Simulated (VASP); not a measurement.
Set up this calculation in VASP 6.6.1, as the native input.

| Quantity | Value |
| --- | --- |
| Task | single point |
| Functional | PBE |
| Potentials or basis | VASP PAW PBE potentials, release 64 (Ni_sv_GW, O) |
| Cutoff | 700 eV |
| k mesh | 16 × 16 × 10 |
| Occupations | gaussian, width 0.1 eV |
| Spin | no spin polarisation |
| Dipole correction | no |
| Further INCAR settings | ALGO = Normal; EDIFF = 1e-06; NBANDS = 32 |

The structure of NiO lies in POSCAR:

```
NiO
1.0
    2.7108583891      0.0000000000      0.0000000000
    0.0000000000      2.7108583891      0.0000000000
    0.0000000000      0.0000000000      4.9691816290
Ni O
2 2
Direct
    0.0000000000      0.5000000000      0.5000000000
    0.5000000000      0.0000000000      0.0000000000
    0.0000000000      0.0000000000      0.2500000000
    0.0000000000      0.0000000000      0.7500000000
```

One way to write it, as run:

INCAR

```
ALGO = Normal ; EDIFF = 1E-6
ENCUT = 700 ; GGA = PE
GGA_COMPAT = False ; ISIF = 2
ISMEAR = 0 ; LASPH = True
LCHARG = True ; LELF = True
LREAL = False ; LVHAR = True
LWAVE = False ; NBANDS = 32
NELM = 120 ; PREC = Accurate
SIGMA = 0.1
```

KPOINTS

```
k-points
0
Gamma
  16 16 10
```

Potentials or basis: VASP PAW PBE potentials, release 64 (Ni_sv_GW, O).

Command:

```bash
$ cat potpaw_PBE.64/Ni_sv_GW/POTCAR potpaw_PBE.64/O/POTCAR > POTCAR
$ mpirun -np 1 vasp_std > vasp.out
```

It gave:

| Item | Value |
| --- | --- |
| Pressure | 20.1 GPa |
| Band gap on the k mesh | zero (bands 24 and 25 overlap by 0.39 eV) |

Caveat: the cell stands under pressure; the run has no spin polarisation; semilocal functionals often make such compounds metallic where correlation or magnetic order opens a gap, which also shifts bond lengths.

Run time: 3.7 min on 1 thread of Intel(R) Xeon(R) Platinum 8559C (Emerald Rapids), on a shared host, peak memory 0.54 GiB.
